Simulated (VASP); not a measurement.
SiO2, 6 atoms in the cell. It takes space group I-42d (No. 122, tetragonal). The conventional cell has a = 5.307 Å, b = 5.307 Å, c = 6.621 Å, α = 90.00°, β = 90.00°, γ = 90.00°. Si (site symmetry -4) has 4 O at 1.64 Å within 2.2 Å. Within 2.2 Å of O (site symmetry 2) lie 2 Si at 1.64 Å.  This cell differs from its parent crystal: ratio of the length along z to the lengths across it x 0.85, volume and fractional coordinates fixed.

| Property | Result |
| --- | --- |
| Program | VASP 6.6.1 |
| Task | single point |
| Functional | PBE |
| Potentials or basis | VASP PAW PBE potentials, release 64 (Si, O) |
| Cutoff | 520 eV |
| k mesh | 8 × 8 × 8 |
| Occupations | gaussian, width 0.05 eV |
| Spin | no spin polarisation |
| Dipole correction | no |
| Further INCAR settings | ALGO = Normal; EDIFF = 1e-06; NBANDS = 25 |

Potentials or basis: VASP PAW PBE potentials, release 64 (Si, O).

Launch:

```console
$ cat potpaw_PBE.64/Si/POTCAR potpaw_PBE.64/O/POTCAR > POTCAR
$ mpirun -np 1 vasp_std > vasp.out
```

Hardware: 1 thread of Intel(R) Xeon(R) Platinum 8488C (Sapphire Rapids), with other jobs on the host.

How long does it take, and how much memory?

Wall time 2.1 min on 1 thread of Intel(R) Xeon(R) Platinum 8488C (Sapphire Rapids), on a shared host, peak memory 0.28 GiB. Counts: scf iterations 14, k points 59.
